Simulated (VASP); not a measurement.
Write the native input for VASP 6.6.1 that does the following.

```
Task                   : single point
Functional             : revPBE
Potentials or basis    : VASP PAW PBE potentials, release 64 (Fe)
Cutoff                 : 520 eV
k mesh                 : 13 × 13 × 13
Occupations            : fermi-dirac, width 0.1 eV
Spin                   : no spin polarisation
Dipole correction      : no
Further INCAR settings : ALGO = Normal; EDIFF = 1e-07; NBANDS = 15
```

The structure of Fe lies in POSCAR:

```
Fe
1.0
    0.0000000000      2.4526971635      2.4526971635
    2.4526971635      0.0000000000      2.4526971635
    2.4526971635      2.4526971635      0.0000000000
Fe
2
Direct
    0.1250000000      0.1250000000      0.1250000000
    0.8750000000      0.8750000000      0.8750000000
```

These files were run (other wordings do the same):

INCAR

```
ALGO = Normal
EDIFF = 1E-7
ENCUT = 520
GGA = RE
ISIF = 2
ISMEAR = -1
LASPH = True
LCHARG = False
LREAL = False
LWAVE = False
NBANDS = 15
NELM = 100
PREC = Accurate
SIGMA = 0.1
```

KPOINTS

```
k-points
0
Gamma
  13 13 13
```

Potentials or basis: VASP PAW PBE potentials, release 64 (Fe).

The run is started by

```bash
$ cat potpaw_PBE.64/Fe/POTCAR > POTCAR
$ mpirun -np 1 vasp_std > vasp.out
```

Results of the run:

```yaml
Pressure: -1.3 GPa
Band_gap_on_the_k_mesh: zero (band 8 reaches 3.90 eV, above the bottom of band 9 at 3.13 eV)
```

Caveat: the PAW data sets were made with another functional, which shifts forces and pressure a little; the run has no spin polarisation.

Run time: 20 s on 1 thread of Intel(R) Xeon(R) Platinum 8559C (Emerald Rapids), with other jobs on the host, peak memory 0.17 GiB.
